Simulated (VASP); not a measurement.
Rb: single point with PBEsol

The system is Rb.

```
Rb
1.0
     4.81394    0.00000    0.00000
    -1.60465    4.53863    0.00000
    -1.60465   -2.26931    3.93056
Rb
1
Direct
  0.00000 0.00000 0.00000
```

* Program: VASP 6.6.1
* Task: single point
* Functional: PBEsol
* Potentials or basis: VASP PAW PBE potentials, release 64 (Rb_sv)
* Cutoff: 500 eV
* k mesh: 5 × 5 × 5
* Occupations: fermi-dirac, width 0.1 eV
* Spin: no spin polarisation

The pressure is 0.0 GPa and the band gap on the k mesh is zero (an odd number of electrons rules out a gap without spin polarisation).

Levels at points of the mesh, in eV from the Fermi level:
| k point | band 2 | band 3 | band 4 | band 5 | band 6 | band 7 |
| --- | --- | --- | --- | --- | --- | --- |
| (0.00, 0.00, 0.00) | -12.88 | -12.88 | -12.88 | -2.07 | 3.72 | 3.72 |

Run time: 5.3 s on 1 thread of Intel Xeon 8481C (shared host), peak memory 0.19 GiB.

Caveat: the PAW data sets were made with another functional, which shifts forces and pressure a little.
